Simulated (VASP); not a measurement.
A run of VASP 6.6.1 is set up as follows.

The input INCAR:

```
PREC = Accurate
ENCUT = 600
EDIFF = 1E-6
ISMEAR = -1
SIGMA = 0.1
LREAL = False
LASPH = True
NELM = 200
ALGO = Normal
ISIF = 2
LWAVE = False
LCHARG = True
ISPIN = 2
MAGMOM = -4 7
LORBIT = 11
LMAXMIX = 6
GGA = PE
LELF = True
LVHAR = True
NBANDS = 28
GGA_COMPAT = False
```

The input KPOINTS:

```
regular mesh
0
Gamma
  5 5 5
```

POSCAR

```
PmGd
1.0
    4.1000000000      0.0000000000      0.0000000000
    0.0000000000      4.1000000000      0.0000000000
    0.0000000000      0.0000000000      4.1000000000
Pm Gd
1 1
Direct
    0.0000000000      0.0000000000      0.0000000000
    0.5000000000      0.5000000000      0.5000000000
```

Potentials or basis: VASP PAW PBE potentials, release 64 (Pm, Gd).

Command:

```console
$ cat potpaw_PBE.64/Pm/POTCAR potpaw_PBE.64/Gd/POTCAR > POTCAR
$ mpirun -np 1 vasp_std > vasp.out
```

Question: Predict the site moments.

Answer: Pm -4.49; Gd +6.75 μB.

Question: Estimate the net moment.

Answer: 2.09 μB per cell.

Question: Estimate the pressure.

Answer: 0.7 GPa.

Caveat: the magnetic or orbital state may not be the lowest. The state reached can hang on the start; a lower one may exist.

The PBE single point behind this (2 atoms in its input) took 4.2 min (wall time) on one MPI rank of Intel Xeon 8481C. The host was shared, so the time is rough.
